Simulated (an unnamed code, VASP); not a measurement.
**HfTaTiWN4 in VASP and in the unnamed code**

```
N Ti Hf Ta W
1.0
    -4.44304   -4.44201   -0.02784
     0.04493    4.42464    4.38518
    -4.39405    4.36534   -4.37074
N Ti Hf Ta W
12 3 3 3 3
Direct
  0.17408 0.33095 0.83171
  0.66163 0.31674 0.83400
  0.52548 0.50284 0.50437
  0.97321 0.50801 0.50741
  0.34207 0.66566 0.15832
  0.83248 0.66343 0.16927
  0.18902 0.83958 0.82928
  0.64098 0.83836 0.83215
  0.50003 0.99892 0.49673
  0.99559 0.98871 0.50238
  0.31979 0.18034 0.16012
  0.84357 0.15766 0.17325
  0.50364 0.01634 0.01492
  0.33690 0.17154 0.67521
  0.64910 0.81124 0.32233
  0.83382 0.16319 0.65410
  0.00581 0.49861 0.99838
  0.16627 0.83345 0.33708
  0.98326 0.97952 0.98962
  0.65653 0.31957 0.32376
  0.33018 0.65600 0.64733
  0.17557 0.35430 0.35179
  0.52124 0.51284 0.98882
  0.83039 0.67342 0.70183
```

Alike in both runs: functional PBE; k mesh 4 × 4 × 3; occupations gaussian, width 0.1 eV; no spin polarisation.

The unnamed code relaxed the structure, and its values are those at the end. VASP's run is a single point on that final structure, the one shown.

|  | VASP | unnamed code |
| --- | --- | --- |
| version | VASP 6.6.1 | unnamed code |
| potentials or method | VASP PAW PBE potentials, release 64 (N, Ti_sv, Hf_pv, Ta_pv, W_sv) | scalar-relativistic, plane waves, PAW |
| plane-wave cutoff (eV) | 600 | 420 |
| valence electrons in the cell | 201 | 255 |

```csv
,VASP,unnamed code,unnamed code less VASP
gap on the k mesh at the Fermi level (eV),none,none,-
pressure (GPa),-0.3,0.0,+0.31
rms of the force components (eV/Å),0.039,0.012,-0.0277
```

A gap of «none» marks a metal or a gap that the smearing closes. VASP's potentials hold 201 valence electrons a cell and the unnamed code's 255, so a difference there can come from the potentials and not from the codes.

Neither program's run includes spin-orbit coupling.

Cost of the runs:

- unnamed code: 166 s of wall time on 4 threads of an Intel Xeon Platinum 8488C (Sapphire Rapids), started by `dft run input.yaml --threads 4 --pin off --max-ram 9216MiB --backend cpu --events-out ev --progress --plain --runs-dir out`.

Each run was timed once on a host shared with other jobs, which can slow it. The unnamed code's time covers its whole relaxation, of 5 steps. The unnamed code was a development build.
